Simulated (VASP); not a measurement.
Here is a VASP 6.6.1 calculation.

INCAR

```
SYSTEM = Ru
ALGO = Fast
EDIFF = 1E-6
ENCUT = 520
GGA = PS
ISIF = 2
ISMEAR = 0
LASPH = .True.
LCHARG = .False.
LREAL = .False.
LWAVE = .False.
NBANDS = 21
NELM = 60
PREC = Accurate
SIGMA = 0.15
```

Contents of KPOINTS:

```
k-points
0
Gamma
  18 18 10
  0 0 0
```

POSCAR

```
Ru
1.0
    2.7972721434      0.0000000000      0.0000000000
   -1.3986360717      2.4225087375      0.0000000000
    0.0000000000      0.0000000000      4.2523798378
Ru
2
Direct
    0.3533605057      0.7067210114      0.2500000000
    0.6466394943      0.2932789886      0.7500000000
```

Potentials or basis: VASP PAW PBE potentials, release 64 (Ru_pv).

Command:

```console
$ cat potpaw_PBE.64/Ru_pv/POTCAR > POTCAR
$ mpirun -np 1 vasp_std > vasp.out
```

(1) Estimate the pressure.

(2) Predict the band gap on the k mesh.

(3) Predict the largest force.

## Answers

(1) -19.9 GPa.

(2) zero (bands 14 and 15 overlap by 2.47 eV).

(3) 1.120 eV/Å.

Caveat: the cell differs from its parent crystal (atoms displaced along a vibrational mode, the cell strained); the stress differs along the axes, from -27 to -10 GPa; the PAW data sets were made with another functional, which shifts forces and pressure a little.

Time and hardware: the PBEsol single point behind this (2 atoms in its input) took 96 s of wall time on one MPI rank of Intel Xeon 6975P-C (Granite Rapids). The host was shared with other jobs.
